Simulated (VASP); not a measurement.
A run of VASP 6.6.1:

POSCAR

```
SrO
1.0
    0.0000000000      2.5825498098      2.5825498098
    2.5825498098      0.0000000000      2.5825498098
    2.5825498098      2.5825498098      0.0000000000
Sr O
1 1
Direct
    0.0000000000      0.0000000000      0.0000000000
    0.5000000000      0.5000000000      0.5000000000
```

The input INCAR.step1:

```
SYSTEM = SrO
ALGO = Normal
EDIFF = 1E-5
ENCUT = 520
GGA = PE
ISIF = 2
ISMEAR = -1
LASPH = .True.
LCHARG = .False.
LREAL = .False.
LWAVE = .True.
NBANDS = 15
NELM = 60
PREC = Accurate
SIGMA = 0.05
```

File INCAR.step2:

```
SYSTEM = SrO
ALGO = Normal
EDIFF = 1E-7
ENCUT = 520
GGA = PE
HFSCREEN = 0.2079
ISIF = 2
ISMEAR = -1
ISTART = 1
LASPH = .True.
LCHARG = .False.
LHFCALC = .True.
LREAL = .False.
LWAVE = .False.
NBANDS = 15
NELM = 60
PREC = Accurate
PRECFOCK = Normal
SIGMA = 0.05
```

KPOINTS

```
k-points
0
Gamma
  4 4 4
  0 0 0
```

Potentials or basis: VASP PAW PBE potentials, release 64 (Sr_sv, O).

The run is started by

```bash
$ cat potpaw_PBE.64/Sr_sv/POTCAR potpaw_PBE.64/O/POTCAR > POTCAR
$ cp INCAR.step1 INCAR
$ mpirun -np 1 vasp_std > vasp.out
$ cp INCAR.step2 INCAR
$ mpirun -np 1 vasp_std > vasp.out
```

Hardware: 1 thread of Intel(R) Xeon(R) 6975P-C (Granite Rapids) (shared host).

**Question.** How long does it take, and how much memory?

**Answer.** Wall time 2.8 min on 1 thread of Intel(R) Xeon(R) 6975P-C (Granite Rapids), on a shared host, peak memory 0.27 GiB. Counts: k points 8.
